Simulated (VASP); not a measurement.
# CrSeS in VASP: a series of runs

Aim: see how the results for CrSeS move with the level of theory and the settings. Levels: PBE, LDA. Tasks: single point.

Everything below comes from runs of VASP 6.6.1. Logs are shortened: lines on timing, memory, paths and dates and some standing lists are left out, and cuts for length are marked.

## Step 1: The cell of the first run

The cell holds a slab with vacuum, 3 atoms: a = 3.126 Å, b = 3.126 Å, c = 30.258 Å, α = 90.00°, β = 90.00°, γ = 120.00°.

## Step 2: Single point, PBE

INCAR reads:

```
SYSTEM = CrSeS
ALGO = Normal
DIPOL = 0.5 0.5 0.297
EDIFF = 1E-6
ENCUT = 400
GGA = PE
GGA_COMPAT = .FALSE.
IDIPOL = 3
ISIF = 2
ISMEAR = -1
LASPH = .TRUE.
LCHARG = .TRUE.
LDIPOL = .TRUE.
LELF = .TRUE.
LREAL = .FALSE.
LVACPOTAV = .TRUE.
LVHAR = .TRUE.
LWAVE = .FALSE.
NBANDS = 19
NELM = 120
NELMDL = -8
PREC = Accurate
SIGMA = 0.02
```

KPOINTS reads:

```
k-points
0
G
  12 12 1
  0 0 0
```

POSCAR reads:

```
CrSeS
1.0
    3.1263625349      0.0000000000      0.0000000000
   -1.5631812675      2.7075093767      0.0000000000
    0.0000000000      0.0000000000     30.2576682784
Cr S Se
1 1 1
Direct
    0.3333333333      0.6666666667      0.2994968660
    0.6666666667      0.3333333333      0.3466627345
    0.6666666667      0.3333333333      0.2461761787
```

Potentials or basis: VASP PAW PBE potentials, release 64 (Cr_pv, S, Se).

Command:

```sh
$ cat potpaw_PBE.64/Cr_pv/POTCAR potpaw_PBE.64/S/POTCAR potpaw_PBE.64/Se/POTCAR > POTCAR
$ mpirun -np 1 vasp_std > vasp.out
```

OUTCAR:

```text
SYSTEM = CrSeS
   EDIFF = 1E-6
   ENCUT = 400
   GGA = PE
   ISIF = 2
   ISMEAR = -1
   LASPH = .TRUE.
   LREAL = .FALSE.
   NELM = 120
   NELMDL = -8
   PREC = Accurate

 ion  position               nearest neighbor table
   1  0.333  0.667  0.299-   2 2.30   2 2.30   2 2.30   3 2.42   3 2.42   3 2.42
   2  0.667  0.333  0.347-   1 2.30   1 2.30   1 2.30
   3  0.667  0.333  0.246-   1 2.42   1 2.42   1 2.42

  LATTYP: Found a hexagonal cell.
 ALAT       =     3.1263625349
 C/A-ratio  =     9.6782340310

  Lattice vectors:

 A1 = (   3.1263625349,   0.0000000000,   0.0000000000)
 A2 = (  -1.5631812675,   2.7075093767,   0.0000000000)
 A3 = (   0.0000000000,   0.0000000000,  30.2576682784)

Analysis of symmetry for initial positions (statically):
=====================================================================
 Subroutine PRICEL returns:
 Original cell was already a primitive cell.

 Routine SETGRP: Setting up the symmetry group for a
 hexagonal supercell.

 Subroutine GETGRP returns: Found  6 space group operations
 (whereof  6 operations were pure point group operations)
 out of a pool of 24 trial point group operations.

The static configuration has the point symmetry C_3v.

Analysis of symmetry for dynamics (positions and initial velocities):
=====================================================================
 Subroutine PRICEL returns:
 Original cell was already a primitive cell.

 Routine SETGRP: Setting up the symmetry group for a
 hexagonal supercell.

 Subroutine GETGRP returns: Found  6 space group operations
 (whereof  6 operations were pure point group operations)
 out of a pool of 24 trial point group operations.

The dynamic configuration has the point symmetry C_3v.

 Subroutine INISYM returns: Found  6 space group operations
 (whereof  6 operations are pure point group operations),
 and found     1 'primitive' translations

----------------------------------------------------------------------------------------

                                     Primitive cell

  volume of cell :     256.1207

  direct lattice vectors                    reciprocal lattice vectors
     3.126362535  0.000000000  0.000000000     0.319860537  0.184671567  0.000000000
    -1.563181268  2.707509377  0.000000000     0.000000000  0.369343135  0.000000000
     0.000000000  0.000000000 30.257668278     0.000000000  0.000000000  0.033049473

  length of vectors
     3.126362535  3.126362535 30.257668278     0.369343135  0.369343135  0.033049473

  position of ions in fractional coordinates (direct lattice)
     0.333333333  0.666666667  0.299496866
     0.666666667  0.333333333  0.346662735
     0.666666667  0.333333333  0.246176179

  ion indices of the primitive-cell ions
   primitive index   ion index
                 1           1
                 2           2
                 3           3

----------------------------------------------------------------------------------------

 KPOINTS: k-points

Automatic generation of k-mesh.
 Grid dimensions read from file:
 generate k-points for:   12   12    1

 Generating k-lattice:

  Cartesian coordinates                     Fractional coordinates (reciprocal lattice)
     0.026655045  0.015389297  0.000000000     0.083333333 -0.000000000  0.000000000
     0.000000000  0.030778595  0.000000000     0.000000000  0.083333333  0.000000000
     0.000000000  0.000000000  0.033049473     0.000000000  0.000000000  1.000000000

  Length of vectors
     0.030778595  0.030778595  0.033049473

  Shift w.r.t. Gamma in fractional coordinates (k-lattice)
     0.000000000  0.000000000  0.000000000

 Subroutine IBZKPT returns following result:
 ===========================================

 Found     19 irreducible k-points:

 Following reciprocal coordinates:
            Coordinates               Weight
  0.000000  0.000000  0.000000      1.000000
  0.083333  0.000000  0.000000      6.000000
  0.166667  0.000000  0.000000      6.000000
  0.250000  0.000000  0.000000      6.000000
  0.333333  0.000000  0.000000      6.000000
  0.416667  0.000000  0.000000      6.000000
[... 11 lines left out ...]
  0.333333  0.250000  0.000000     12.000000
  0.333333  0.333333  0.000000      2.000000
   k-points           NKPTS =     19   k-points in BZ     NKDIM =     19   number of bands    NBANDS=     19
   number of dos      NEDOS =    301   number of ions     NIONS =      3
   total plane-waves  NPLWV =  80000
   dimension x,y,z NGX =    20 NGY =   20 NGZ =  200
   dimension x,y,z NGXF=    40 NGYF=   40 NGZF=  400
   ions per type =               1   1   1
   NGX,Y,Z   is equivalent  to a cutoff of  10.64, 10.64, 10.99 a.u.
   NGXF,Y,Z  is equivalent  to a cutoff of  21.27, 21.27, 21.98 a.u.
 SYSTEM =  CrSeS
   PREC   = accura    normal or accurate (medium, high low for compatibility)
   ISTART =      0    job   : 0-new  1-cont  2-samecut
   ICHARG =      2    charge: 1-file 2-atom 10-const
   ISPIN  =      1    spin polarized calculation?
   LNONCOLLINEAR =      F non collinear calculations
   LSORBIT =      F    spin-orbit coupling
   LASPH  =      T    aspherical Exc in radial PAW
   ENCUT  =  400.0 eV  29.40 Ry    5.42 a.u.   5.10  5.10 49.34*2*pi/ulx,y,z
   NELM   =    120;   NELMIN=  2; NELMDL= -8     # of ELM steps
   EDIFF  = 0.1E-05   stopping-criterion for ELM
   LREAL  =      F    real-space projection
   EDIFFG = 0.1E-04   stopping-criterion for IOM
   NSW    =      0    number of steps for IOM
   IBRION =     -1    ionic relax: 0-MD 1-quasi-New 2-CG
   NFREE  =      0    steps in history (QN), initial steepest desc. (CG)
   ISIF   =      2    stress and relaxation
   ISYM   =      2    0-nonsym 1-usesym 2-fastsym
   POTIM  = 0.5000    time-step for ionic-motion
   TEBEG  =    0.0;   TEEND  =   0.0 temperature during run
   PSTRESS=    0.0 pullay stress
   NELECT =      24.0000    total number of electrons
   NUPDOWN=      -1.0000    fix difference up-down
   EMIN   =  10.00;   EMAX   =-10.00  energy-range for DOS
   EFERMI =   0.00;   METHOD = LEGACY
   ISMEAR =    -1;   SIGMA  =   0.02  broadening in eV -4-tet -1-fermi 0-gaus
   EFERMI_NEDOS =   21; number of points for ismear=-14 and -15
   IALGO  =     38    algorithm
   IMIX   =      4    mixing-type and parameters
     AMIX     =   0.40;   BMIX     =  1.00
     AMIX_MAG =   1.60;   BMIX_MAG =  1.00
  volume/ion in A,a.u.               =      85.37       576.13
  Fermi-wavevector in a.u.,A,eV,Ry     =   0.743584  1.405171  7.522905  0.552918
  Thomas-Fermi vector in A             =   1.838735
   LORBIT       =      0    0 simple, 1 ext, 2 COOP (PROOUT), +10 PAW based schemes
   GGA     = PE    functional components
   LHFCALC =     F    Hartree Fock is set to
   AEXX    =    0.0000 exact exchange contribution
   IVDW    =     0    specifies the selected vdW correction
   LEPSILON=     F    determine dielectric tensor
   LRPA    =     F    only Hartree local field effects (RPA)
 non-spin polarized calculation
  energy-cutoff  :      400.00
  volume of cell :      256.12
 maximum number of plane-waves:      4681
   NGX = 11   NGY = 11   NGZ = 99

 dipolmoment           0.000000      0.000000     -0.000004 electrons x Angstroem

 number of electron      24.0000016 magnetization

 dipolmoment           0.000000      0.000000      0.037870 electrons x Angstroem

 Free energy of the ion-electron system (eV)
  ---------------------------------------------------
  ext. energy  EPLUGINS =         0.00000000
  ---------------------------------------------------
  free energy    TOTEN  =       -18.84550541 eV

  energy without entropy =      -18.84550541  energy(sigma->0) =      -18.84550541

 E-fermi :  -2.7789     XC(G=0):  -2.5602

 val. band max:       -3.2118589761   @ k =   0.0000   0.0000   0.0000
 cond. band min:      -2.3799374857   @ k =   0.3333   0.3333   0.0000
 fundamental gap:      0.8319214904
 Fermi energy:        -2.7788710240

 k-point     1 :       0.0000    0.0000    0.0000
  band No.  band energies     occupation
      1     -46.1675      2.00000
      2     -46.1018      2.00000
      3     -46.1018      2.00000
      4     -18.0290      2.00000
      5     -16.5901      2.00000
      6      -8.7688      2.00000
[... 11 lines left out ...]
     18       2.1306      0.00000
     19       2.3132      0.00000

 k-point     2 :       0.0833    0.0000    0.0000
  band No.  band energies     occupation
      1     -46.1662      2.00000
      2     -46.1083      2.00000
      3     -46.1033      2.00000
      4     -17.9214      2.00000
      5     -16.5105      2.00000
      6      -8.6612      2.00000
[... 11 lines left out ...]
     18       2.2762      0.00000
     19       2.4564      0.00000

 k-point     3 :       0.1667    0.0000    0.0000
  band No.  band energies     occupation
      1     -46.1629      2.00000
      2     -46.1268      2.00000
      3     -46.1077      2.00000
      4     -17.6089      2.00000
      5     -16.2807      2.00000
      6      -8.3607      2.00000
[... 11 lines left out ...]
     18       2.6995      0.00000
     19       2.8607      0.00000

 k-point     4 :       0.2500    0.0000    0.0000
  band No.  band energies     occupation
      1     -46.1583      2.00000
      2     -46.1522      2.00000
      3     -46.1137      2.00000
      4     -17.1267      2.00000
      5     -15.9315      2.00000
      6      -7.9697      2.00000
[... 297 lines left out ...]
     18       4.2943      0.00000
     19       4.6389      0.00000

 k-point    18 :       0.3333    0.2500    0.0000
  band No.  band energies     occupation
      1     -46.1848      2.00000
      2     -46.1545      2.00000
      3     -46.1475      2.00000
      4     -15.5852      2.00000
      5     -14.8550      2.00000
      6      -8.5276      2.00000
[... 11 lines left out ...]
     18       4.2335      0.00000
     19       4.3674      0.00000

 k-point    19 :       0.3333    0.3333    0.0000
  band No.  band energies     occupation
      1     -46.1772      2.00000
      2     -46.1662      2.00000
      3     -46.1468      2.00000
      4     -15.4801      2.00000
      5     -14.7797      2.00000
      6      -8.0646      2.00000
[... 11 lines left out ...]
     18       3.6780      0.00000
     19       4.3097      0.00000

------------------------ aborting loop because EDIFF is reached ----------------------------------------

  FORCE on cell =-STRESS in cart. coord.  units (eV):
  Direction    XX          YY          ZZ          XY          YZ          ZX
  --------------------------------------------------------------------------------------
  -------------------------------------------------------------------------------------
  Total       -0.1367665     -0.1367665     -0.1319929      0.0000000     -0.0000000      0.0000000
  in kB       -0.8555502     -0.8555502     -0.8256887      0.0000000     -0.0000000      0.0000000
  external PRESSURE =      -0.8455963 kB  Pullay stress =       0.0000000 kB

 VOLUME and BASIS-vectors are now :
 -----------------------------------------------------------------------------
  energy-cutoff  :      400.00
  volume of cell :      256.12
      direct lattice vectors                 reciprocal lattice vectors
     3.126362535  0.000000000  0.000000000     0.319860537  0.184671567  0.000000000
    -1.563181268  2.707509377  0.000000000     0.000000000  0.369343135  0.000000000
     0.000000000  0.000000000 30.257668278     0.000000000  0.000000000  0.033049473

 POSITION                                       TOTAL-FORCE (eV/Angst)
 -----------------------------------------------------------------------------------
     -0.00000      1.80501      9.06208        -0.000000     -0.000000      0.032620
      1.56318      0.90250     10.48921         0.000000      0.000000     -0.016759
      1.56318      0.90250      7.44872         0.000000      0.000000     -0.015861
 -----------------------------------------------------------------------------------
    total drift:                                0.000001     -0.000001      0.002297

  FREE ENERGIE OF THE ION-ELECTRON SYSTEM (eV)
  ---------------------------------------------------
  free  energy   TOTEN  =       -18.8455054128 eV

  energy  without entropy=      -18.8455054128  energy(sigma->0) =      -18.84550541

 vacuum level on the upper side and lower side of the slab         2.750         1.940
```

Wall time 61 s (1 thread of Intel Xeon 6975P-C (Granite Rapids), shared host); peak memory 0.3 GiB.

Results:

```
Free energy            : -18.8455 eV
Largest force          : 0.033 eV/Å
Band gap on the k mesh : 0.83 eV (least direct gap 0.85 eV)
```

Forces in eV/Å, atoms in the order of the input:
```
Cr   0.000  0.000  0.033
S    0.000  0.000 -0.017
Se   0.000  0.000 -0.016
```

Levels at points of the mesh, in eV from the valence-band top:
```csv
k point,band 9,band 10,band 11,band 12,band 13,band 14,band 15,band 16
"(0.00, 0.00, 0.00)",-1.93,-0.90,-0.90,0.00,2.71,2.71,3.11,3.11
"(0.50, 0.00, 0.00)",-2.45,-1.62,-0.75,-0.64,1.09,1.35,2.99,3.25
```

## Step 3: Single point, PBE

INCAR reads:

```
SYSTEM = CrSeS
PREC     = Accurate       ! precision mode
ENCUT    = 400            ! plane-wave cutoff, eV
EDIFF    = 1E-6           ! SCF threshold, eV
ISMEAR   = -1             ! smearing method
SIGMA    = 0.02           ! smearing width, eV
LREAL    = .FALSE.        ! projectors in reciprocal space
LASPH    = .TRUE.         ! aspherical terms in the spheres
NELM     = 120            ! most SCF steps
ALGO     = Normal         ! electronic algorithm
ISIF     = 2              ! what is computed and relaxed
LWAVE    = .FALSE.        ! write WAVECAR
LCHARG   = .FALSE.        ! write CHGCAR
LDIPOL   = .TRUE.       
IDIPOL   = 3            
DIPOL    = 0.5 0.5 0.297
GGA      = PE             ! functional
NBANDS   = 19             ! bands
GGA_COMPAT= .FALSE.      
NELMDL   = -8
```

KPOINTS reads:

```
regular mesh
0
G
  12 12 1
  0 0 0
```

POSCAR reads:

```
CrSeS
1.0
    3.1245472748      0.0000000000      0.0000000000
   -1.5622736374      2.7059373153      0.0000000000
    0.0000000000      0.0000000000     30.2576682784
Cr S Se
1 1 1
Direct
    0.3333333333      0.6666666667      0.2994059186
    0.6666666667      0.3333333333      0.3461663648
    0.6666666667      0.3333333333      0.2467634959
```

Potentials or basis: VASP PAW PBE potentials, release 64 (Cr_pv, S, Se).

Command:

```sh
$ cat potpaw_PBE.64/Cr_pv/POTCAR potpaw_PBE.64/S/POTCAR potpaw_PBE.64/Se/POTCAR > POTCAR
$ mpirun -np 1 vasp_std > vasp.out
```

It took 61 s on 1 thread of Intel Xeon 6975P-C (Granite Rapids), shared host; peak memory 0.3 GiB.

Results (log left out):

```
Free energy            : -18.8405 eV
Largest force          : 0.334 eV/Å
Band gap on the k mesh : 0.78 eV (least direct gap 0.84 eV)
```

Forces on the atoms (eV/Å):
```
Cr   0.000  0.000  0.106
S    0.000  0.000  0.228
Se   0.000  0.000 -0.334
```

Levels at points of the mesh, in eV from the valence-band top:
```tsv
k point	band 10	band 11	band 12	band 13	band 14	band 15
(0.00, 0.00, 0.00)	-0.98	-0.98	0.00	2.70	2.70	3.13
(0.50, 0.00, 0.00)	-1.61	-0.84	-0.68	1.06	1.32	3.03
```

Spin polarisation is off, so any magnetic state and its effect on volume and gap are missing.

## Step 4: Single point, LDA

INCAR reads:

```
SYSTEM = CrSeS
PREC     = Accurate       ! precision mode
ENCUT    = 400            ! plane-wave cutoff, eV
EDIFF    = 1E-6           ! SCF threshold, eV
ISMEAR   = 0              ! smearing method
SIGMA    = 0.01           ! smearing width, eV
LREAL    = .False.        ! projectors in reciprocal space
LASPH    = .True.         ! aspherical terms in the spheres
NELM     = 120            ! most SCF steps
ALGO     = Normal         ! electronic algorithm
ISIF     = 2              ! what is computed and relaxed
LWAVE    = .False.        ! write WAVECAR
LCHARG   = .True.         ! write CHGCAR
LDIPOL   = .True.       
IDIPOL   = 3            
DIPOL    = 0.5 0.5 0.297
LELF     = .True.         ! ELF
LVHAR    = .True.       
LVACPOTAV= .True.       
NBANDS   = 19             ! bands
GGA_COMPAT= .False.      
NELMDL   = -8
```

KPOINTS reads:

```
Automatic mesh
0
Gamma
  12 12 1
  0 0 0
```

POSCAR is that of step 3.

Potentials or basis: VASP PAW LDA potentials, release 64 (Cr_pv, S, Se).

Command:

```sh
$ cat potpaw_LDA.64/Cr_pv/POTCAR potpaw_LDA.64/S/POTCAR potpaw_LDA.64/Se/POTCAR > POTCAR
$ mpirun -np 1 vasp_std > vasp.out
```

It took 69 s on 1 thread of Intel Xeon 6975P-C (Granite Rapids), shared host; peak memory 0.25 GiB.

Results (log left out):

- Free energy: -21.2674 eV
- Largest force: 0.412 eV/Å
- Band gap on the k mesh: 0.78 eV (least direct gap 0.85 eV)

Forces in eV/Å, atoms in the order of the input:
```
Cr   0.000  0.000  0.067
S    0.000  0.000 -0.412
Se   0.000  0.000  0.345
```

Levels at points of the mesh, in eV from the valence-band top:
| k point | band 10 | band 11 | band 12 | band 13 | band 14 | band 15 |
| --- | --- | --- | --- | --- | --- | --- |
| (0.00, 0.00, 0.00) | -0.99 | -0.99 | 0.00 | 2.73 | 2.73 | 3.13 |
| (0.50, 0.00, 0.00) | -1.58 | -0.80 | -0.67 | 1.06 | 1.32 | 3.02 |

## Step 5: Overview

| level | potentials or basis | cell | smearing | gap on the mesh (eV) | largest force (eV/Å) |
| --- | --- | --- | --- | --- | --- |
| PBE | VASP PAW PBE potentials, release 64 (Cr_pv, S, Se) | a = 3.126, b = 3.126, c = 30.258 Å, angles 90.0, 90.0, 120.0°, 3 atoms, atomic positions A | fermi-dirac 0.02 eV | 0.83 | 0.03 |
| PBE | VASP PAW PBE potentials, release 64 (Cr_pv, S, Se) | a = 3.125, b = 3.125, c = 30.258 Å, angles 90.0, 90.0, 120.0°, 3 atoms, atomic positions B | fermi-dirac 0.02 eV | 0.78 | 0.33 |
| LDA | VASP PAW LDA potentials, release 64 (Cr_pv, S, Se) | a = 3.125, b = 3.125, c = 30.258 Å, angles 90.0, 90.0, 120.0°, 3 atoms, atomic positions B | gaussian 0.01 eV | 0.78 | 0.41 |

Alike in all rows: task single point; no spin polarisation; k mesh 12 × 12 × 1; cutoff (eV) 400.

Total energies depend on the potentials used, so only differences within one code and one set of settings carry meaning.
